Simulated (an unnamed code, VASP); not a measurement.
One calculation of TiTe2, two programs

```xyz
3
Lattice="3.9659 0.0000 0.0000 -1.9829 3.4345 0.0000 0.0000 0.0000 6.3355" Properties=species:S:1:pos:R:3 pbc="T T T"
Ti    0.0000    0.0000    0.0000
Te    1.9829    1.1448    1.6650
Te    0.0000    2.2897    4.6706
```

Change from the starting cell: strain +0.050 along x and y, -0.025 along z, atoms carried along.

Alike in both runs: task single point; functional PBE; k mesh 12 × 12 × 8; occupations gaussian, width 0.15 eV; no spin polarisation.

|  | VASP | unnamed code |
| --- | --- | --- |
| version | VASP 6.6.1 | unnamed code |
| potentials or method | VASP PAW PBE potentials, release 64 (Ti_sv, Te) | scalar-relativistic, plane waves, PAW |
| plane-wave cutoff (eV) | 520 | 420 |
| valence electrons in the cell | 24 | 44 |

The unnamed code gave:

| Item | Value |
| --- | --- |
| gap on the k mesh at the Fermi level (eV) | none |
| pressure (GPa) | -2.9 |
| traceless stress, the component that is largest in VASP (GPa) | 2.29 |
| rms of the force components (eV/Å) | 0.138 |

Problem. What did VASP give for the same quantities?

Solution. gap on the k mesh at the Fermi level (eV): none; pressure (GPa): -2.9; traceless stress, the component that is largest in VASP (GPa): 2.29; rms of the force components (eV/Å): 0.134.

Atom by atom the forces differ by 0.005 eV/Å (rms over components). A gap of «none» marks a metal or a gap that the smearing closes. VASP's potentials hold 24 valence electrons a cell and the unnamed code's 44, so a difference there can come from the potentials and not from the codes.

Spin-orbit coupling is off throughout.

Cost of the runs:

- unnamed code: 15 s of wall time on 1 thread of an Arm Neoverse V2, started by `dft run input.yaml --threads 1 --pin off --max-ram 2560MiB --backend cpu --events-out ev --progress --plain --runs-dir out`.

Each time is that of a single run on a host shared with other jobs, which can slow it. A run may also have computed things that aren't shown. The unnamed code was a development build.
